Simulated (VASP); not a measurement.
# B31As33 (a cell with a defect) in VASP: single point with PBEsol

Aim: the single point of B31As33 (a cell with a defect) with PBEsol.

Everything below comes from runs of VASP 6.6.1. Logs are shortened: lines on timing, memory, paths and dates and some standing lists are left out, and cuts for length are marked.

**1. The cell of the first run**

The cell holds a defect, 64 atoms: a = 9.536 Å, b = 9.536 Å, c = 9.536 Å, α = 90.00°, β = 90.00°, γ = 90.00°.

**2. Single point, PBEsol**

The input, INCAR:

```
PREC = Accurate
ENCUT = 420
EDIFF = 1E-6
ISMEAR = -1
SIGMA = 0.05
LREAL = Auto
LASPH = True
NELM = 120
ALGO = Normal
ISIF = 2
LWAVE = False
LCHARG = False
GGA = PS
NELECT = 260.0
ISYM = 0
NBANDS = 167
GGA_COMPAT = False
```

The input, KPOINTS:

```
Automatic mesh
0
Gamma
  1 1 1
  0.25 0.25 0.25
```

The input, POSCAR:

```
B31As33
1.0
    9.5357640000      0.0000000000      0.0000000000
    0.0000000000      9.5357640000      0.0000000000
    0.0000000000      0.0000000000      9.5357640000
B As
31 33
Direct
    0.0006160000      0.0003580000      0.0006820000
    0.9975170000      0.9987390000      0.4992220000
    0.9975410000      0.4988550000      0.9993200000
    0.0004920000      0.5010000000      0.5014310000
    0.4993130000      0.9990560000      0.9996930000
    0.5000090000      0.0010570000      0.5011510000
    0.5000050000      0.5006910000      0.0014520000
    0.2509800000      0.2492300000      0.0017930000
    0.2468340000      0.2437000000      0.5024940000
    0.2501070000      0.7489890000      0.0002790000
    0.2463700000      0.7552500000      0.4993440000
    0.7512190000      0.2484120000      0.0017750000
    0.7555730000      0.2455220000      0.5008570000
    0.7508010000      0.7493850000      0.9991840000
    0.7515070000      0.7496650000      0.4983540000
    0.2510480000      0.0015260000      0.2495840000
    0.2501760000      0.9997430000      0.7493130000
    0.2471490000      0.5021360000      0.2441660000
    0.2461850000      0.4992030000      0.7557010000
    0.7513360000      0.0013670000      0.2487320000
    0.7507430000      0.9989860000      0.7495590000
    0.7556620000      0.5007080000      0.2456410000
    0.7516770000      0.4980270000      0.7500450000
    0.0024740000      0.2511810000      0.2513880000
    0.9993560000      0.2489470000      0.7503460000
    0.9994910000      0.7501120000      0.2492060000
    0.0005520000      0.7487600000      0.7490450000
    0.5003490000      0.2475470000      0.2477040000
    0.5023090000      0.2419270000      0.7587460000
    0.5022780000      0.7584440000      0.2421270000
    0.4980080000      0.7505510000      0.7508160000
    0.4747270000      0.4953480000      0.4973950000
    0.1270660000      0.1259950000      0.1262190000
    0.1224030000      0.1215120000      0.6254230000
    0.1226090000      0.6251010000      0.1220080000
    0.1292760000      0.6247760000      0.6249870000
    0.6254550000      0.1236150000      0.1239340000
    0.6270000000      0.1252880000      0.6263000000
    0.6270710000      0.6261620000      0.1252900000
    0.6347980000      0.6338320000      0.6341860000
    0.3763980000      0.3766560000      0.1261630000
    0.3542210000      0.3464670000      0.6573880000
    0.3754660000      0.8791790000      0.1216160000
    0.3754870000      0.8760230000      0.6244990000
    0.8777380000      0.3753810000      0.1244550000
    0.8766110000      0.3752640000      0.6250800000
    0.8754670000      0.8757150000      0.1247560000
    0.8758260000      0.8747480000      0.6248670000
    0.3765030000      0.1261130000      0.3770760000
    0.3755720000      0.1211850000      0.8796070000
    0.3557540000      0.6558400000      0.3478150000
    0.3754630000      0.6242930000      0.8764200000
    0.8777770000      0.1242730000      0.3756730000
    0.8753980000      0.1245770000      0.8760240000
    0.8766980000      0.6249020000      0.3755550000
    0.8759750000      0.6246170000      0.8751690000
    0.1301200000      0.3782400000      0.3785570000
    0.1235960000      0.3753760000      0.8790420000
    0.1237940000      0.8785830000      0.3756650000
    0.1265400000      0.8753150000      0.8757060000
    0.6457320000      0.3616100000      0.3614780000
    0.6269250000      0.3749040000      0.8779180000
    0.6268940000      0.8776190000      0.3751670000
    0.6256610000      0.8759570000      0.8762020000
```

Potentials or basis: VASP PAW PBE potentials, release 64 (B, As).

Run with:

```bash
$ cat potpaw_PBE.64/B/POTCAR potpaw_PBE.64/As/POTCAR > POTCAR
$ mpirun -np 1 vasp_std > vasp.out
```

OUTCAR:

```text
PREC = Accurate
   ENCUT = 420
   EDIFF = 1E-6
   ISMEAR = -1
   LREAL = Auto
   LASPH = True
   NELM = 120
   ISIF = 2
   GGA = PS
   NELECT = 260.0
   ISYM = 0

 ion  position               nearest neighbor table
   1  0.001  0.000  0.001-  47 2.06  54 2.06  60 2.07  33 2.08
   2  0.998  0.999  0.499-  53 2.03  59 2.04  48 2.04  34 2.06
   3  0.998  0.499  0.999-  45 2.03  58 2.04  56 2.05  35 2.06
   4  0.000  0.501  0.501-  46 2.06  55 2.06  57 2.07  36 2.07
   5  0.499  0.999  1.000-  43 2.01  50 2.01  64 2.05  37 2.06
   6  0.500  0.001  0.501-  49 2.05  44 2.05  63 2.07  38 2.07
[... 56 lines left out ...]
  63  0.627  0.878  0.375-  20 2.06  15 2.07   6 2.07  30 2.08
  64  0.626  0.876  0.876-   5 2.05  14 2.06  21 2.06  31 2.08

IMPORTANT INFORMATION: All symmetrisations will be switched off!
NOSYMM: (Re-)initialisation of all symmetry stuff for point group C_1.

----------------------------------------------------------------------------------------

                                     Primitive cell

  volume of cell :     867.0946

  direct lattice vectors                    reciprocal lattice vectors
     9.535764000  0.000000000  0.000000000     0.104868367  0.000000000  0.000000000
     0.000000000  9.535764000  0.000000000     0.000000000  0.104868367  0.000000000
     0.000000000  0.000000000  9.535764000     0.000000000  0.000000000  0.104868367

  length of vectors
     9.535764000  9.535764000  9.535764000     0.104868367  0.104868367  0.104868367

  position of ions in fractional coordinates (direct lattice)
     0.000616000  0.000358000  0.000682000
     0.997517000  0.998739000  0.499222000
     0.997541000  0.498855000  0.999320000
     0.000492000  0.501000000  0.501431000
     0.499313000  0.999056000  0.999693000
     0.500009000  0.001057000  0.501151000
[... 56 lines left out ...]
     0.626894000  0.877619000  0.375167000
     0.625661000  0.875957000  0.876202000

  ion indices of the primitive-cell ions
   primitive index   ion index
                 1           1
                 2           2
                 3           3
                 4           4
                 5           5
                 6           6
[... 56 lines left out ...]
                63          63
                64          64

----------------------------------------------------------------------------------------

 KPOINTS: Automatic mesh

Automatic generation of k-mesh.
 Grid dimensions read from file:
 generate k-points for:    1    1    1

 Generating k-lattice:

  Cartesian coordinates                     Fractional coordinates (reciprocal lattice)
     0.104868367  0.000000000  0.000000000     1.000000000  0.000000000  0.000000000
     0.000000000  0.104868367  0.000000000     0.000000000  1.000000000  0.000000000
     0.000000000  0.000000000  0.104868367     0.000000000  0.000000000  1.000000000

  Length of vectors
     0.104868367  0.104868367  0.104868367

  Shift w.r.t. Gamma in fractional coordinates (k-lattice)
     0.250000000  0.250000000  0.250000000

 Subroutine IBZKPT returns following result:
 ===========================================

 Found      4 irreducible k-points:

 Following reciprocal coordinates:
            Coordinates               Weight
  0.250000  0.250000  0.250000      2.000000
 -0.250000  0.250000  0.250000      2.000000
 -0.250000 -0.250000  0.250000      2.000000
  0.250000 -0.250000  0.250000      2.000000
   k-points           NKPTS =      4   k-points in BZ     NKDIM =      4   number of bands    NBANDS=    167
   number of dos      NEDOS =    301   number of ions     NIONS =     64
   total plane-waves  NPLWV = 262144
   dimension x,y,z NGX =    64 NGY =   64 NGZ =   64
   dimension x,y,z NGXF=   128 NGYF=  128 NGZF=  128
   ions per type =              31  33
   NGX,Y,Z   is equivalent  to a cutoff of  11.16, 11.16, 11.16 a.u.
   NGXF,Y,Z  is equivalent  to a cutoff of  22.32, 22.32, 22.32 a.u.
 SYSTEM =  unknown system
   PREC   = accura    normal or accurate (medium, high low for compatibility)
   ISTART =      0    job   : 0-new  1-cont  2-samecut
   ICHARG =      2    charge: 1-file 2-atom 10-const
   ISPIN  =      1    spin polarized calculation?
   LNONCOLLINEAR =      F non collinear calculations
   LSORBIT =      F    spin-orbit coupling
   LASPH  =      T    aspherical Exc in radial PAW
   ENCUT  =  420.0 eV  30.87 Ry    5.56 a.u.  15.93 15.93 15.93*2*pi/ulx,y,z
   NELM   =    120;   NELMIN=  2; NELMDL= -5     # of ELM steps
   EDIFF  = 0.1E-05   stopping-criterion for ELM
   LREAL  =      T    real-space projection
   EDIFFG = 0.1E-04   stopping-criterion for IOM
   NSW    =      0    number of steps for IOM
   IBRION =     -1    ionic relax: 0-MD 1-quasi-New 2-CG
   NFREE  =      0    steps in history (QN), initial steepest desc. (CG)
   ISIF   =      2    stress and relaxation
   ISYM   =      0    0-nonsym 1-usesym 2-fastsym
   POTIM  = 0.5000    time-step for ionic-motion
   TEBEG  =    0.0;   TEEND  =   0.0 temperature during run
   PSTRESS=    0.0 pullay stress
   NELECT =     260.0000    total number of electrons
   NUPDOWN=      -1.0000    fix difference up-down
   EMIN   =  10.00;   EMAX   =-10.00  energy-range for DOS
   EFERMI =   0.00;   METHOD = LEGACY
   ISMEAR =    -1;   SIGMA  =   0.05  broadening in eV -4-tet -1-fermi 0-gaus
   EFERMI_NEDOS =   21; number of points for ismear=-14 and -15
   IALGO  =     38    algorithm
   IMIX   =      4    mixing-type and parameters
     AMIX     =   0.40;   BMIX     =  1.00
     AMIX_MAG =   1.60;   BMIX_MAG =  1.00
  volume/ion in A,a.u.               =      13.55        91.43
  Fermi-wavevector in a.u.,A,eV,Ry     =   1.095747  2.070662 16.336004  1.200662
  Thomas-Fermi vector in A             =   2.232077
   LORBIT       =      0    0 simple, 1 ext, 2 COOP (PROOUT), +10 PAW based schemes
   GGA     = PS    functional components
   LHFCALC =     F    Hartree Fock is set to
   AEXX    =    0.0000 exact exchange contribution
   IVDW    =     0    specifies the selected vdW correction
   LEPSILON=     F    determine dielectric tensor
   LRPA    =     F    only Hartree local field effects (RPA)
 non-spin polarized calculation
  energy-cutoff  :      420.00
  volume of cell :      867.09
 maximum number of plane-waves:     16959
   NGX = 31   NGY = 31   NGZ = 31

 number of electron     259.9999962 magnetization

 Free energy of the ion-electron system (eV)
  ---------------------------------------------------
  ext. energy  EPLUGINS =         0.00000000
  ---------------------------------------------------
  free energy    TOTEN  =      -369.55457702 eV

  energy without entropy =     -369.44719911  energy(sigma->0) =     -369.50088807

 E-fermi :   7.6246     XC(G=0): -10.8468

 val. band max:        7.5794358545   @ k =  -0.2500  -0.2500   0.2500
 cond. band min:       7.6837266013   @ k =  -0.2500  -0.2500   0.2500
 fundamental gap:      0.1042907468
 Fermi energy:         7.6245940308

 k-point     1 :       0.2500    0.2500    0.2500
  band No.  band energies     occupation
      1      -9.1828      2.00000
      2      -8.5264      2.00000
      3      -8.4974      2.00000
      4      -8.4606      2.00000
      5      -7.8603      2.00000
      6      -7.8435      2.00000
[... 134 lines left out ...]
    141       8.9013      0.00000
    142       8.9316      0.00000

 k-point     2 :      -0.2500    0.2500    0.2500
  band No.  band energies     occupation
      1      -9.1817      2.00000
      2      -8.5454      2.00000
      3      -8.4982      2.00000
      4      -8.4416      2.00000
      5      -7.8770      2.00000
      6      -7.8403      2.00000
[... 134 lines left out ...]
    141       8.9191      0.00000
    142       8.9413      0.00000

 k-point     3 :      -0.2500   -0.2500    0.2500
  band No.  band energies     occupation
      1      -9.1788      2.00000
      2      -8.5881      2.00000
      3      -8.4741      2.00000
      4      -8.4273      2.00000
      5      -7.8913      2.00000
      6      -7.8217      2.00000
[... 134 lines left out ...]
    141       8.9206      0.00000
    142       8.9580      0.00000

 k-point     4 :       0.2500   -0.2500    0.2500
  band No.  band energies     occupation
      1      -9.1789      2.00000
      2      -8.5860      2.00000
      3      -8.4760      2.00000
      4      -8.4274      2.00000
      5      -7.8901      2.00000
      6      -7.8233      2.00000
[... 134 lines left out ...]
    141       8.9218      0.00000
    142       8.9549      0.00000
 [bands above 142 left out]

------------------------ aborting loop because EDIFF is reached ----------------------------------------

  FORCE on cell =-STRESS in cart. coord.  units (eV):
  Direction    XX          YY          ZZ          XY          YZ          ZX
  --------------------------------------------------------------------------------------
  -------------------------------------------------------------------------------------
  Total       40.2989475     40.7933357     40.8827066     -2.9403211     -9.1037786     -3.4575367
  in kB       74.4625327     75.3760404     75.5411758     -5.4329894    -16.8215414     -6.3886766
  external PRESSURE =      75.1265829 kB  Pullay stress =       0.0000000 kB

 VOLUME and BASIS-vectors are now :
 -----------------------------------------------------------------------------
  energy-cutoff  :      420.00
  volume of cell :      867.09
      direct lattice vectors                 reciprocal lattice vectors
     9.535764000  0.000000000  0.000000000     0.104868367  0.000000000  0.000000000
     0.000000000  9.535764000  0.000000000     0.000000000  0.104868367  0.000000000
     0.000000000  0.000000000  9.535764000     0.000000000  0.000000000  0.104868367

 POSITION                                       TOTAL-FORCE (eV/Angst)
 -----------------------------------------------------------------------------------
      0.00587      0.00341      0.00650         0.159386      0.030912      0.016081
      9.51209      9.52374      4.76046         0.140474      0.046013      0.175722
      9.51232      4.75696      9.52928         0.146158      0.195555      0.034652
      0.00469      4.77742      4.78153         0.143760     -0.008275     -0.030693
      4.76133      9.52676      9.53284         0.337679      0.063964      0.037764
      4.76797      0.01008      4.77886         0.164704     -0.031126     -0.030074
[... 56 lines left out ...]
      5.97791      8.36877      3.57750        -0.138399     -0.130599     -0.108699
      5.96616      8.35292      8.35526        -0.242716     -0.174136     -0.177214
 -----------------------------------------------------------------------------------
    total drift:                                0.100614      0.001493      0.027100

  FREE ENERGIE OF THE ION-ELECTRON SYSTEM (eV)
  ---------------------------------------------------
  free  energy   TOTEN  =      -369.5545770218 eV

  energy  without entropy=     -369.4471991098  energy(sigma->0) =     -369.50088807
```

It took 10 min on 1 thread of AMD EPYC 7R13 (Zen 3), shared host; peak memory 0.66 GiB.

Results:

```
Free energy   : -369.5546 eV
Largest force : 0.551 eV/Å
```

Forces in eV/Å, atoms in the order of the input:
```
B    0.159  0.031  0.016
B    0.140  0.046  0.176
B    0.146  0.196  0.035
B    0.144 -0.008 -0.031
B    0.338  0.064  0.038
B    0.165 -0.031 -0.030
B    0.164 -0.006 -0.053
B    0.124  0.239 -0.044
B    0.138  0.246  0.048
B    0.091  0.201 -0.025
B    0.171  0.182  0.082
B    0.077  0.200 -0.030
B    0.052  0.235  0.124
B    0.081  0.149  0.025
B    0.111  0.256  0.106
B    0.121 -0.030  0.241
B    0.084 -0.005  0.201
B    0.136  0.058  0.247
B    0.153  0.099  0.199
B    0.071 -0.012  0.197
B    0.077  0.035  0.152
B    0.058  0.146  0.227
B    0.102  0.117  0.257
B    0.081  0.175  0.180
B    0.147  0.135  0.153
B    0.142  0.148  0.137
B    0.161  0.124  0.125
B    0.193  0.151  0.155
B    0.340  0.123  0.190
B    0.344  0.175  0.138
B    0.201  0.199  0.206
As   0.392 -0.186 -0.222
As  -0.253 -0.045 -0.021
As  -0.248 -0.090 -0.058
As  -0.260 -0.072 -0.079
As  -0.300 -0.048 -0.033
As  -0.202 -0.090 -0.075
As  -0.130 -0.113 -0.047
As  -0.136 -0.059 -0.093
As   0.194  0.219  0.219
As  -0.064 -0.166  0.027
As  -0.467 -0.116 -0.257
As  -0.138 -0.164 -0.006
As  -0.059 -0.173 -0.004
As   0.019 -0.218 -0.052
As  -0.024 -0.147 -0.023
As  -0.017 -0.124 -0.023
As  -0.071 -0.150 -0.152
As  -0.070  0.000 -0.165
As  -0.134 -0.016 -0.167
As  -0.480 -0.252 -0.097
As  -0.048 -0.021 -0.166
As   0.025 -0.079 -0.213
As  -0.018 -0.037 -0.129
As  -0.020 -0.038 -0.144
As  -0.075 -0.158 -0.159
As  -0.243 -0.238 -0.241
As  -0.259 -0.232 -0.095
As  -0.267 -0.078 -0.235
As  -0.207 -0.139 -0.146
As  -0.428 -0.192 -0.162
As  -0.140 -0.112 -0.136
As  -0.138 -0.131 -0.109
As  -0.243 -0.174 -0.177
```

Levels at points of the mesh, in eV from the Fermi level:
```csv
k point,band 126,band 127,band 128,band 129,band 130,band 131,band 132,band 133,band 134,band 135
"(0.25, 0.25, 0.25)",-2.68,-1.95,-1.94,-0.75,-0.11,0.06,0.24,0.32,0.39,0.74
```

Caveat: the cell carries a net charge on a neutralising background, which shifts energy and pressure; the cell is charged against a uniform background, so pressure and absolute levels hang on convention; the PAW data sets were made with another functional, which shifts forces and pressure a little.
